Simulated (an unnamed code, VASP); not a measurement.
## Ga in VASP and in the unnamed code

INCAR

```
PREC = Accurate
ENCUT = 520
EDIFF = 1E-6
ISMEAR = 0
SIGMA = 0.1
LREAL = False
LASPH = True
NELM = 100
ALGO = Fast
ISIF = 2
LWAVE = False
LCHARG = False
GGA = PS
NBANDS = 12
```

The input KPOINTS:

```
Automatic mesh
0
Gamma
  20 20 20
```

Contents of POSCAR:

```
Ga
1.0
   -1.4001506707      1.4001506707      2.2603409459
    1.4001506707     -1.4001506707      2.2603409459
    1.4001506707      1.4001506707     -2.2603409459
Ga
1
Direct
    0.0000000000      0.0000000000      0.0000000000
```

Input for the unnamed code:

```yaml
crystal:
  lattice:
    - [-1.4001506706, 1.4001506706, 2.2603409458]
    - [1.4001506706, -1.4001506706, 2.2603409458]
    - [1.4001506706, 1.4001506706, -2.2603409458]
  atoms:
    - { symbol: Ga, position: [0.0, 0.0, 0.0] }
basis:
  ecutwfc: 420
kpoints:
  mp_grid: { grid: [20, 20, 20] }
  band_path:
    path:
      - [[0.0, 0.0, 0.0], [0.0, 0.0, 0.5], [0.25, 0.25, 0.25], [0.0, 0.5, 0.0], [0.0, 0.0, 0.0], [0.5, 0.5, -0.5], [0.34592717, 0.65407283, -0.34592717]]
      - [[-0.34592717, 0.34592717, 0.34592717], [0.0, 0.0, 0.0]]
      - [[0.0, 0.0, 0.5], [-0.19185435, 0.19185435, 0.5]]
      - [[0.5, 0.5, -0.19185435], [0.5, 0.5, -0.5]]
    npoints: 14
hamiltonian:
  xc: pbesol
scf:
  occupations: { method: gaussian, width: 0.1 }
  n_extra_bands: 6
output:
  forces: true
  stress: true
  eigenvalues: true
  populations: true
  dos: { projected: true, de: 0.02, nscf_kmesh: { grid: [30, 30, 30] } }
  bader: true
```

Alike in both runs: task single point; functional PBEsol; k mesh 20 × 20 × 20; occupations gaussian, width 0.1 eV; no spin polarisation.

```csv
,VASP,unnamed code
version,VASP 6.6.1,unnamed code
potentials or method,"VASP PAW PBE potentials, release 64 (Ga_d)","scalar-relativistic, plane waves, PAW"
plane-wave cutoff (eV),520,420
valence electrons in the cell,13,13
```

```csv
,VASP,unnamed code,unnamed code less VASP
gap on the k mesh at the Fermi level (eV),none,none,-
pressure (GPa),0.1,0.0,-0.08
```

VASP's potentials were made for PBE, not for PBEsol. A gap of «none» marks a metal or a gap that the smearing closes.

How long it took:

- unnamed code: 16 s of wall time on 1 thread of an Intel Xeon 6975P-C (Granite Rapids), started by `dft run input.yaml --threads 1 --pin off --max-ram 2560MiB --backend cpu --events-out ev --progress --plain --runs-dir out`.

Each time is that of a single run on a host shared with other jobs, which can slow it. A time includes anything else that the run computed. The unnamed code was a development build. These times show the scale of the cost.
